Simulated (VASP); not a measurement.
# Ge (P6/mmm) in VASP: single point with PBE

Aim: the single point of Ge with PBE.

All numbers are computed with VASP 6.6.1; they aren't measurements. Logs are shortened: lines on timing, memory, paths and dates and some standing lists are left out, and cuts for length are marked.

## (1) The cell of the first run

The structure is hexagonal, space group P6/mmm (No. 191). The conventional cell has a = 4.798 Å, b = 4.798 Å, c = 2.901 Å, α = 90.00°, β = 90.00°, γ = 120.00°. Ge (site symmetry 6/mmm) has 14 Ge at 2.90 to 3.13 Å within 3.8 Å. Within 3.7 Å of Ge (site symmetry -6m2) lie 11 Ge at 2.77 to 3.13 Å.

## (2) Single point, PBE

Contents of INCAR:

```
SYSTEM = Ge
PREC     = Accurate       ! precision mode
ENCUT    = 520            ! plane-wave cutoff, eV
EDIFF    = 1E-6           ! SCF threshold, eV
ISMEAR   = 0              ! smearing method
SIGMA    = 0.1            ! smearing width, eV
LREAL    = .False.        ! projectors in reciprocal space
LASPH    = .True.         ! aspherical terms in the spheres
NELM     = 60             ! most SCF steps
ALGO     = Fast           ! electronic algorithm
ISIF     = 2              ! what is computed and relaxed
LWAVE    = .False.        ! write WAVECAR
LCHARG   = .False.        ! write CHGCAR
GGA      = PE             ! functional
NBANDS   = 28             ! bands
```

Contents of KPOINTS:

```
Automatic mesh
0
Gamma
  12 12 14
  0 0 0
```

Contents of POSCAR:

```
Ge
1.0
    4.7981541932      0.0000000000      0.0000000000
   -2.3990770966      4.1553234226      0.0000000000
    0.0000000000      0.0000000000      2.9009276139
Ge
3
Direct
    0.0000000000      0.0000000000      0.0000000000
    0.3333333333      0.6666666667      0.5000000000
    0.6666666667      0.3333333333      0.5000000000
```

Potentials or basis: VASP PAW PBE potentials, release 64 (Ge_d).

Started as:

```console
$ cat potpaw_PBE.64/Ge_d/POTCAR > POTCAR
$ mpirun -np 1 vasp_std > vasp.out
```

OUTCAR:

```text
SYSTEM = Ge
   PREC = Accurate
   ENCUT = 520
   EDIFF = 1E-6
   ISMEAR = 0
   LREAL = .False.
   LASPH = .True.
   NELM = 60
   ISIF = 2
   GGA = PE

 ion  position               nearest neighbor table
   1  0.000  0.000  0.000-
   2  0.333  0.667  0.500-   3 2.77   3 2.77   3 2.77
   3  0.667  0.333  0.500-   2 2.77   2 2.77   2 2.77

  LATTYP: Found a hexagonal cell.
 ALAT       =     4.7981541932
 C/A-ratio  =     0.6045924114

  Lattice vectors:

 A1 = (   4.7981541932,   0.0000000000,   0.0000000000)
 A2 = (  -2.3990770966,   4.1553234226,   0.0000000000)
 A3 = (   0.0000000000,   0.0000000000,   2.9009276139)

Analysis of symmetry for initial positions (statically):
=====================================================================
 Subroutine PRICEL returns:
 Original cell was already a primitive cell.

 Routine SETGRP: Setting up the symmetry group for a
 hexagonal supercell.

 Subroutine GETGRP returns: Found 24 space group operations
 (whereof 24 operations were pure point group operations)
 out of a pool of 24 trial point group operations.

The static configuration has the point symmetry D_6h.

Analysis of symmetry for dynamics (positions and initial velocities):
=====================================================================
 Subroutine PRICEL returns:
 Original cell was already a primitive cell.

 Routine SETGRP: Setting up the symmetry group for a
 hexagonal supercell.

 Subroutine GETGRP returns: Found 24 space group operations
 (whereof 24 operations were pure point group operations)
 out of a pool of 24 trial point group operations.

The dynamic configuration has the point symmetry D_6h.

 Subroutine INISYM returns: Found 24 space group operations
 (whereof 24 operations are pure point group operations),
 and found     1 'primitive' translations

----------------------------------------------------------------------------------------

                                     Primitive cell

  volume of cell :      57.8384

  direct lattice vectors                    reciprocal lattice vectors
     4.798154193  0.000000000  0.000000000     0.208413477  0.120327577  0.000000000
    -2.399077097  4.155323423  0.000000000     0.000000000  0.240655154  0.000000000
     0.000000000  0.000000000  2.900927614     0.000000000  0.000000000  0.344717323

  length of vectors
     4.798154193  4.798154193  2.900927614     0.240655154  0.240655154  0.344717323

  position of ions in fractional coordinates (direct lattice)
     0.000000000  0.000000000  0.000000000
     0.333333333  0.666666667  0.500000000
     0.666666667  0.333333333  0.500000000

  ion indices of the primitive-cell ions
   primitive index   ion index
                 1           1
                 2           2
                 3           3

----------------------------------------------------------------------------------------

 KPOINTS: Automatic mesh

Automatic generation of k-mesh.
 Grid dimensions read from file:
 generate k-points for:   12   12   14

 Generating k-lattice:

  Cartesian coordinates                     Fractional coordinates (reciprocal lattice)
     0.017367790  0.010027298  0.000000000     0.083333333  0.000000000  0.000000000
     0.000000000  0.020054596  0.000000000     0.000000000  0.083333333  0.000000000
     0.000000000  0.000000000  0.024622666     0.000000000  0.000000000  0.071428571

  Length of vectors
     0.020054596  0.020054596  0.024622666

  Shift w.r.t. Gamma in fractional coordinates (k-lattice)
     0.000000000  0.000000000  0.000000000

 Subroutine IBZKPT returns following result:
 ===========================================

 Found    152 irreducible k-points:

 Following reciprocal coordinates:
            Coordinates               Weight
  0.000000  0.000000  0.000000      1.000000
  0.083333  0.000000  0.000000      6.000000
  0.166667  0.000000  0.000000      6.000000
  0.250000  0.000000  0.000000      6.000000
  0.333333 -0.000000  0.000000      6.000000
  0.416667  0.000000  0.000000      6.000000
[... 16 lines left out ...]
  0.250000  0.000000  0.071429     12.000000
  0.333333 -0.000000  0.071429     12.000000
 [... further k-points ...]
   k-points           NKPTS =    152   k-points in BZ     NKDIM =    152   number of bands    NBANDS=     28
   number of dos      NEDOS =    301   number of ions     NIONS =      3
   total plane-waves  NPLWV =  31104
   dimension x,y,z NGX =    36 NGY =   36 NGZ =   24
   dimension x,y,z NGXF=    72 NGYF=   72 NGZF=   48
   ions per type =               3
   NGX,Y,Z   is equivalent  to a cutoff of  12.47, 12.47, 13.75 a.u.
   NGXF,Y,Z  is equivalent  to a cutoff of  24.95, 24.95, 27.51 a.u.
 SYSTEM =  Ge
   PREC   = accura    normal or accurate (medium, high low for compatibility)
   ISTART =      0    job   : 0-new  1-cont  2-samecut
   ICHARG =      2    charge: 1-file 2-atom 10-const
   ISPIN  =      1    spin polarized calculation?
   LNONCOLLINEAR =      F non collinear calculations
   LSORBIT =      F    spin-orbit coupling
   LASPH  =      T    aspherical Exc in radial PAW
   ENCUT  =  520.0 eV  38.22 Ry    6.18 a.u.   8.92  8.92  5.39*2*pi/ulx,y,z
   NELM   =     60;   NELMIN=  2; NELMDL= -5     # of ELM steps
   EDIFF  = 0.1E-05   stopping-criterion for ELM
   LREAL  =      F    real-space projection
   EDIFFG = 0.1E-04   stopping-criterion for IOM
   NSW    =      0    number of steps for IOM
   IBRION =     -1    ionic relax: 0-MD 1-quasi-New 2-CG
   NFREE  =      0    steps in history (QN), initial steepest desc. (CG)
   ISIF   =      2    stress and relaxation
   ISYM   =      2    0-nonsym 1-usesym 2-fastsym
   POTIM  = 0.5000    time-step for ionic-motion
   TEBEG  =    0.0;   TEEND  =   0.0 temperature during run
   PSTRESS=    0.0 pullay stress
   NELECT =      42.0000    total number of electrons
   NUPDOWN=      -1.0000    fix difference up-down
   EMIN   =  10.00;   EMAX   =-10.00  energy-range for DOS
   EFERMI =   0.00;   METHOD = LEGACY
   ISMEAR =     0;   SIGMA  =   0.10  broadening in eV -4-tet -1-fermi 0-gaus
   EFERMI_NEDOS =   21; number of points for ismear=-14 and -15
   IALGO  =     68    algorithm
   IMIX   =      4    mixing-type and parameters
     AMIX     =   0.40;   BMIX     =  1.00
     AMIX_MAG =   1.60;   BMIX_MAG =  1.00
  volume/ion in A,a.u.               =      19.28       130.10
  Fermi-wavevector in a.u.,A,eV,Ry     =   1.471474  2.780683 29.459824  2.165236
  Thomas-Fermi vector in A             =   2.586606
   LORBIT       =      0    0 simple, 1 ext, 2 COOP (PROOUT), +10 PAW based schemes
   GGA     = PE    functional components
   LHFCALC =     F    Hartree Fock is set to
   AEXX    =    0.0000 exact exchange contribution
   IVDW    =     0    specifies the selected vdW correction
   LEPSILON=     F    determine dielectric tensor
   LRPA    =     F    only Hartree local field effects (RPA)
 non-spin polarized calculation
 RMM-DIIS sequential band-by-band and
 Gauss-broadening in eV      SIGMA  =   0.10
  energy-cutoff  :      520.00
  volume of cell :       57.84
 maximum number of plane-waves:      1578
 NGX is ok and might be reduce to    36
   NGX = 17   NGY = 17   NGZ = 11

 number of electron      42.0000032 magnetization

 Free energy of the ion-electron system (eV)
  ---------------------------------------------------
  ext. energy  EPLUGINS =         0.00000000
  ---------------------------------------------------
  free energy    TOTEN  =       -12.56942302 eV

  energy without entropy =      -12.56225294  energy(sigma->0) =      -12.56583798

 E-fermi :   6.5719     XC(G=0): -11.1844

 val. band max:        6.5699179282   @ k =   0.1667   0.0833   0.3571
 cond. band min:       6.5731605513   @ k =   0.2500   0.1667   0.5000
 fundamental gap:      0.0032426232
 Fermi energy:         6.5719175389

 k-point     1 :       0.0000    0.0000    0.0000
  band No.  band energies     occupation
      1     -18.3594      2.00000
      2     -18.3216      2.00000
      3     -18.3216      2.00000
      4     -18.2824      2.00000
      5     -18.2824      2.00000
      6     -18.1693      2.00000
[... 20 lines left out ...]
     27      15.6143      0.00000
     28      15.7544      0.00000

 k-point     2 :       0.0833    0.0000    0.0000
  band No.  band energies     occupation
      1     -18.3593      2.00000
      2     -18.3217      2.00000
      3     -18.3217      2.00000
      4     -18.2825      2.00000
      5     -18.2824      2.00000
      6     -18.1690      2.00000
[... 20 lines left out ...]
     27      15.4990      0.00000
     28      15.6413      0.00000

 k-point     3 :       0.1667    0.0000    0.0000
  band No.  band energies     occupation
      1     -18.3590      2.00000
      2     -18.3222      2.00000
      3     -18.3221      2.00000
      4     -18.2828      2.00000
      5     -18.2822      2.00000
      6     -18.1681      2.00000
[... 20 lines left out ...]
     27      15.1290      0.00000
     28      15.3910      0.00000

 k-point     4 :       0.2500    0.0000    0.0000
  band No.  band energies     occupation
      1     -18.3586      2.00000
      2     -18.3229      2.00000
      3     -18.3226      2.00000
      4     -18.2831      2.00000
      5     -18.2819      2.00000
      6     -18.1665      2.00000
[... 578 lines left out ...]
     27      14.5791      0.00000
     28      15.8118      0.00000

 k-point    23 :       0.2500    0.0000    0.0714
  band No.  band energies     occupation
      1     -18.3529      2.00000
      2     -18.3228      2.00000
      3     -18.3226      2.00000
      4     -18.2854      2.00000
      5     -18.2844      2.00000
      6     -18.1612      2.00000
[... 20 lines left out ...]
     27      14.2888      0.00000
     28      16.0828      0.00000

 k-point    24 :       0.3333   -0.0000    0.0714
  band No.  band energies     occupation
      1     -18.3525      2.00000
      2     -18.3236      2.00000
      3     -18.3230      2.00000
      4     -18.2857      2.00000
      5     -18.2839      2.00000
      6     -18.1591      2.00000
[... 20 lines left out ...]
     27      14.0718      0.00000
     28      16.4469      0.00000

 [... further k-points ...]

------------------------ aborting loop because EDIFF is reached ----------------------------------------

  FORCE on cell =-STRESS in cart. coord.  units (eV):
  Direction    XX          YY          ZZ          XY          YZ          ZX
  --------------------------------------------------------------------------------------
  -------------------------------------------------------------------------------------
  Total        0.0266074      0.0266074      0.0394745      0.0000000      0.0000000      0.0000000
  in kB        0.7370497      0.7370497      1.0934812      0.0000000      0.0000000      0.0000000
  external PRESSURE =       0.8558602 kB  Pullay stress =       0.0000000 kB

 VOLUME and BASIS-vectors are now :
 -----------------------------------------------------------------------------
  energy-cutoff  :      520.00
  volume of cell :       57.84
      direct lattice vectors                 reciprocal lattice vectors
     4.798154193  0.000000000  0.000000000     0.208413477  0.120327577  0.000000000
    -2.399077097  4.155323423  0.000000000     0.000000000  0.240655154  0.000000000
     0.000000000  0.000000000  2.900927614     0.000000000  0.000000000  0.344717323

 POSITION                                       TOTAL-FORCE (eV/Angst)
 -----------------------------------------------------------------------------------
      0.00000      0.00000      0.00000         0.000000      0.000000      0.000000
     -0.00000      2.77022      1.45046        -0.000000     -0.000000     -0.000000
      2.39908      1.38511      1.45046         0.000000      0.000000      0.000000
 -----------------------------------------------------------------------------------
    total drift:                                0.000000      0.000000     -0.000000

  FREE ENERGIE OF THE ION-ELECTRON SYSTEM (eV)
  ---------------------------------------------------
  free  energy   TOTEN  =       -12.5694230237 eV

  energy  without entropy=      -12.5622529449  energy(sigma->0) =      -12.56583798
```

It took 6.2 min on 1 thread of AMD EPYC 7R13, shared host; peak memory 0.27 GiB.

Results:

```yaml
Free_energy: -12.5694 eV
Pressure: 0.1 GPa
Band_gap_on_the_k_mesh: zero (band 21 reaches 8.78 eV, above the bottom of band 22 at 3.62 eV)
```

Levels at points of the mesh, in eV from the Fermi level:
```csv
k point,band 18,band 19,band 20,band 21,band 22,band 23,band 24,band 25
"(0.00, 0.00, 0.00)",-6.08,-3.11,-3.11,-2.96,-2.96,3.80,7.69,8.90
"(0.50, 0.00, 0.00)",-7.54,-5.28,1.26,1.44,3.03,3.47,4.83,5.80
"(0.00, 0.00, 0.50)",-2.79,-1.58,-1.14,-0.61,-0.61,-0.36,0.96,0.96
"(0.50, 0.00, 0.50)",-6.74,-4.72,-2.98,-1.91,-1.79,0.12,4.12,4.81
```
